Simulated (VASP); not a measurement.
Crystal: GaCuSe2.

```
Cu Se Ga
1.0
     3.93071    0.00000    0.00000
     0.00000    3.93071    0.00000
     0.00000    0.00000    5.64215
Cu Se Ga
1 2 1
Direct
  0.00000 0.00000 0.00000
  0.00000 0.50000 0.24278
  0.50000 0.00000 0.75722
  0.50000 0.50000 0.50000
```

Base run:

- Program: VASP 6.6.1
- Functional: PBE
- Potentials or basis: VASP PAW PBE potentials, release 64 (Cu, Se, Ga_d)
- Cutoff: 600 eV
- k mesh: 6 × 6 × 4
- Occupations: fermi-dirac, width 0.02 eV
- Spin: no spin polarisation

Its results: band gap on the k mesh zero (filled and empty bands touch); pressure 2.8 GPa.

Problem. The run is repeated on the same cell with these changes: functional from PBE to r2SCAN; cutoff from 600 eV to 660 eV. What comes out?

Solution. Band gap on the k mesh 0.22 eV; pressure 0.0 GPa.

Caveats: semilocal functionals underestimate gaps, and a narrow one can read as zero; the PAW data sets were made with another functional, which shifts forces and pressure a little (at least some runs).

A k mesh can miss the band edges.

Wall times with 4 atoms in the input: PBE single point, 1.9 min; r2SCAN single point, 6.6 min. They ran on one MPI rank of Intel Xeon 8259CL. Launch command: `mpirun -np 1 vasp_std > vasp.out`. The times give a sense of scale, and aren't a controlled comparison. The hosts were shared with other jobs.
